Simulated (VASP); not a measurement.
# BN (P6_3/mmc) in VASP: a series of runs

The runs below take BN through vibrations by perturbation theory, with LDA.

All numbers are computed with VASP 6.6.1; they aren't measurements. Logs are shortened: lines on timing, memory, paths and dates and some standing lists are left out, and cuts for length are marked.

**1. The cell of the first run**

It takes space group P6_3/mmc (No. 194, hexagonal). The conventional cell has a = 2.472 Å, b = 2.472 Å, c = 6.451 Å, α = 90.00°, β = 90.00°, γ = 120.00°. B (site symmetry -6m2) has 3 N at 1.43 Å within 1.9 Å. N (site symmetry -6m2) has 3 B at 1.43 Å within 1.9 Å.

**2. Vibrations by perturbation theory, LDA (8.54 Å³/atom)**

The input, INCAR:

```
SYSTEM = BN
PREC = Accurate ; ENCUT = 520
EDIFF = 1E-8 ; ISMEAR = 0
SIGMA = 0.01 ; LREAL = .FALSE.
LASPH = .TRUE. ; NELM = 100
ALGO = Normal ; ISIF = 2
LWAVE = .FALSE. ; LCHARG = .FALSE.
NBANDS = 16 ; IBRION = 8
NSW = 1
```

The input, KPOINTS:

```
Automatic mesh
0
G
  8 8 4
  0 0 0
```

The input, POSCAR:

```
BN
1.0
    2.4722367525      0.0000000000      0.0000000000
   -1.2361183763      2.1410198319      0.0000000000
    0.0000000000      0.0000000000      6.4508995261
B N
2 2
Direct
    0.3333333333      0.6666666667      0.2500000000
    0.6666666667      0.3333333333      0.7500000000
    0.3333333333      0.6666666667      0.7500000000
    0.6666666667      0.3333333333      0.2500000000
```

Potentials or basis: VASP PAW LDA potentials, release 64 (B, N).

Launch:

```
cat potpaw_LDA.64/B/POTCAR potpaw_LDA.64/N/POTCAR > POTCAR
mpirun -np 1 vasp_std > vasp.out
```

OUTCAR:

```text
SYSTEM = BN
   PREC = Accurate
   ENCUT = 520
   EDIFF = 1E-8
   ISMEAR = 0
   LREAL = .FALSE.
   LASPH = .TRUE.
   NELM = 100
   ISIF = 2
   IBRION = 8
   NSW = 1

 ion  position               nearest neighbor table
   1  0.333  0.667  0.250-   4 1.43   4 1.43   4 1.43
   2  0.667  0.333  0.750-   3 1.43   3 1.43   3 1.43
   3  0.333  0.667  0.750-   2 1.43   2 1.43   2 1.43
   4  0.667  0.333  0.250-   1 1.43   1 1.43   1 1.43

  LATTYP: Found a hexagonal cell.
 ALAT       =     2.4722367525
 C/A-ratio  =     2.6093372811

  Lattice vectors:

 A1 = (   2.4722367525,   0.0000000000,   0.0000000000)
 A2 = (  -1.2361183763,   2.1410198319,   0.0000000000)
 A3 = (   0.0000000000,   0.0000000000,   6.4508995261)

Analysis of symmetry for initial positions (statically):
=====================================================================
 Subroutine PRICEL returns:
 Original cell was already a primitive cell.

 Routine SETGRP: Setting up the symmetry group for a
 hexagonal supercell.

 Subroutine GETGRP returns: Found 24 space group operations
 (whereof 12 operations were pure point group operations)
 out of a pool of 24 trial point group operations.

The static configuration has the point symmetry D_3d.
 The point group associated with its full space group is D_6h.

Analysis of symmetry for dynamics (positions and initial velocities):
=====================================================================
 Subroutine PRICEL returns:
 Original cell was already a primitive cell.

 Routine SETGRP: Setting up the symmetry group for a
 hexagonal supercell.

 Subroutine GETGRP returns: Found 24 space group operations
 (whereof 12 operations were pure point group operations)
 out of a pool of 24 trial point group operations.

The dynamic configuration has the point symmetry D_3d.
 The point group associated with its full space group is D_6h.

 Subroutine INISYM returns: Found 24 space group operations
 (whereof 12 operations are pure point group operations),
 and found     1 'primitive' translations

----------------------------------------------------------------------------------------

                                     Primitive cell

  volume of cell :      34.1453

  direct lattice vectors                    reciprocal lattice vectors
     2.472236753  0.000000000  0.000000000     0.404492005  0.233533568  0.000000000
    -1.236118376  2.141019832  0.000000000     0.000000000  0.467067136  0.000000000
     0.000000000  0.000000000  6.450899526     0.000000000  0.000000000  0.155017141

  length of vectors
     2.472236753  2.472236753  6.450899526     0.467067136  0.467067136  0.155017141

  position of ions in fractional coordinates (direct lattice)
     0.333333333  0.666666667  0.250000000
     0.666666667  0.333333333  0.750000000
     0.333333333  0.666666667  0.750000000
     0.666666667  0.333333333  0.250000000

  ion indices of the primitive-cell ions
   primitive index   ion index
                 1           1
                 2           2
                 3           3
                 4           4

----------------------------------------------------------------------------------------

 KPOINTS: Automatic mesh

Automatic generation of k-mesh.
[... 121 lines left out ...]
 Fermi energy:         2.6515451731

 k-point     1 :       0.0000    0.0000    0.0000
  band No.  band energies     occupation
      1     -15.2909      2.00000
      2     -14.9054      2.00000
      3      -4.0976      2.00000
      4      -1.5910      2.00000
      5       1.2637      2.00000
      6       1.2637      2.00000
[... 433 lines left out ...]
      3      -5.1409      2.00000
      4      -5.1409      2.00000
      5      -1.2927      2.00000
      6      -1.2927      2.00000
[... 8 lines left out ...]
     15      20.4950      0.00000
     16      20.4950      0.00000

 [... further k-points ...]

------------------------ aborting loop because EDIFF is reached ----------------------------------------

  FORCE on cell =-STRESS in cart. coord.  units (eV):
  Direction    XX          YY          ZZ          XY          YZ          ZX
  --------------------------------------------------------------------------------------
  -------------------------------------------------------------------------------------
  Total        1.8659833      1.8659833      0.0101569     -0.0000000     -0.0000000      0.0000000
  in kB       87.5562792     87.5562792      0.4765861     -0.0000000     -0.0000000      0.0000000
  external PRESSURE =      58.5297148 kB  Pullay stress =       0.0000000 kB

 VOLUME and BASIS-vectors are now :
 -----------------------------------------------------------------------------
  energy-cutoff  :      520.00
  volume of cell :       34.15
      direct lattice vectors                 reciprocal lattice vectors
     2.472236753  0.000000000  0.000000000     0.404492005  0.233533568  0.000000000
    -1.236118376  2.141019832  0.000000000     0.000000000  0.467067136  0.000000000
     0.000000000  0.000000000  6.450899526     0.000000000  0.000000000  0.155017141

 POSITION                                       TOTAL-FORCE (eV/Angst)
 -----------------------------------------------------------------------------------
     -0.00000      1.42735      1.61272        -0.000000     -0.000000      0.000000
      1.23612      0.71367      4.83817        -0.000000      0.000000      0.000000
     -0.00000      1.42735      4.83817         0.000000     -0.000000      0.000000
      1.23612      0.71367      1.61272         0.000000      0.000000      0.000000
 -----------------------------------------------------------------------------------
    total drift:                               -0.000000      0.000000      0.000000

  FREE ENERGIE OF THE ION-ELECTRON SYSTEM (eV)
  ---------------------------------------------------
  free  energy   TOTEN  =       -38.5661702606 eV

  energy  without entropy=      -38.5661702606  energy(sigma->0) =      -38.56617026

[... ionic steps 2 to 9 ...]

--------------------------------------- Ionic step       10  -------------------------------------------

------------------------ aborting loop because EDIFF is reached ----------------------------------------

[... ionic steps 11 to 11 ...]

--------------------------------------- Ionic step       12  -------------------------------------------

 Free energy of the ion-electron system (eV)
  ---------------------------------------------------
  ---------------------------------------------------
  free energy    TOTEN  =        -0.26585680 eV

  energy without entropy =       -0.26585680

------------------------ aborting loop because EDIFF is reached ----------------------------------------

 INTERNAL STRAIN TENSOR  FOR ION    3  DIRECTION 3   (eV/Angst):
 -----------------------------------------------------------------------------
     0.00152 -0.00000  0.00000
    -0.00000  0.00152 -0.00000
     0.00000 -0.00000 -0.00213

 INTERNAL STRAIN TENSOR FOR ION    4 for displacements in x,y,z  (eV/Angst):
          X           Y           Z          XY          YZ          ZX
  --------------------------------------------------------------------------------
  x    -0.00000     0.00000     0.00000    15.25718     0.00000     0.00000
  y    15.25718   -15.25718     0.00000     0.00000     0.00000     0.00000
  z    -0.00000    -0.00000    -0.00000    -0.00000     0.00000     0.00000

 SECOND DERIVATIVES (NOT SYMMETRIZED)
 ------------------------------------
               1X          1Y          1Z          2X          2Y          2Z          3X          3Y          3Z          4X          4Y          4Z
  1X   -45.259379    0.000000    0.000000    0.001974   -0.000000    0.000000    0.018023   -0.000000    0.000000   45.239382   -0.000000    0.000000
  1Y     0.000000  -45.259379    0.000000   -0.000000    0.001974    0.000000   -0.000000    0.018023    0.000000   -0.000000   45.239382    0.000000
  1Z     0.000000    0.000000  -13.594053    0.000000   -0.000000    1.141791   -0.000000    0.000000   -0.943350    0.000000    0.000000   13.395612
  2X     0.001974   -0.000000    0.000000  -45.259379    0.000000    0.000000   45.239382   -0.000000    0.000000    0.018023   -0.000000    0.000000
  2Y    -0.000000    0.001974    0.000000    0.000000  -45.259379    0.000000   -0.000000   45.239382    0.000000   -0.000000    0.018023    0.000000
  2Z     0.000000   -0.000000    1.141791    0.000000    0.000000  -13.594053    0.000000    0.000000   13.395612   -0.000000    0.000000   -0.943350
  3X     0.010525   -0.000000    0.000000   45.238180   -0.000000    0.000000  -45.311486    0.000000    0.000000    0.062782   -0.000000    0.000000
  3Y    -0.000000    0.010525    0.000000   -0.000000   45.238180    0.000000    0.000000  -45.311486    0.000000   -0.000000    0.062782    0.000000
  3Z     0.000000    0.000000   -0.926425   -0.000000    0.000000   13.378933   -0.000000    0.000000  -13.787546   -0.000000    0.000000    1.335038
  4X    45.238180   -0.000000    0.000000    0.010525   -0.000000    0.000000    0.062782   -0.000000    0.000000  -45.311486    0.000000    0.000000
  4Y    -0.000000   45.238180    0.000000   -0.000000    0.010525    0.000000   -0.000000    0.062782    0.000000    0.000000  -45.311486    0.000000
  4Z    -0.000000    0.000000   13.378933    0.000000    0.000000   -0.926425   -0.000000    0.000000    1.335038   -0.000000    0.000000  -13.787546

 Eigenvectors and eigenvalues of the dynamical matrix
 ----------------------------------------------------

   1 f  =   42.584239 THz   267.564663 2PiTHz 1420.457303 cm-1   176.114181 meV
             X         Y         Z           dx          dy          dz
     -0.000000  1.427347  1.612725    -0.170115    0.502952   -0.000000
      1.236118  0.713673  4.838175     0.170115   -0.502952    0.000000
     -0.000000  1.427347  4.838175    -0.149631    0.442392   -0.000000
      1.236118  0.713673  1.612725     0.149631   -0.442392   -0.000000
[... 71 lines left out ...]
  12 f/i=    0.002029 THz     0.012751 2PiTHz    0.067695 cm-1     0.008393 meV
             X         Y         Z           dx          dy          dz
     -0.000000  1.427347  1.612725     0.065681   -0.462083    0.000000
      1.236118  0.713673  4.838175     0.065681   -0.462083    0.000000
     -0.000000  1.427347  4.838175     0.074753   -0.525906    0.000000
      1.236118  0.713673  1.612725     0.074753   -0.525906    0.000000

--------------------------------------------------------------------------------------------------------

 ELASTIC MODULI CONTR FROM IONIC RELAXATION (kBar)
 Direction    XX          YY          ZZ          XY          YZ          ZX
 --------------------------------------------------------------------------------
 XX        -573.5723    573.5723      0.0000      0.0000      0.0000     -0.0000
 YY         573.5723   -573.5723     -0.0000      0.0000     -0.0000      0.0000
 ZZ           0.0000     -0.0000     -0.0000     -0.0000      0.0000     -0.0000
 XY           0.0000      0.0000     -0.0000   -573.5723      0.0000     -0.0000
 YZ           0.0000     -0.0000      0.0000      0.0000     -0.0000      0.0000
 ZX          -0.0000      0.0000     -0.0000     -0.0000      0.0000     -0.0000
 --------------------------------------------------------------------------------
```

Wall time 88 s (1 thread of AMD EPYC 9R45 (Zen 5), shared host); peak memory 0.21 GiB.

Results:

```
Highest phonon frequency at Γ, LO-TO splitting left out : 1420 cm⁻¹
```

Phonon frequencies in cm⁻¹ (negative: imaginary):
```tsv
q point	frequencies
(0.000, 0.000, 0.000)	0 0 0 45 45 115 745 807 1420 1420 1420 1420
```

Caveat: the k points lie up to 0.37 Å⁻¹ apart; the cell stands under pressure or tension, which shifts response properties.

(Continued in part 2 of 4.)
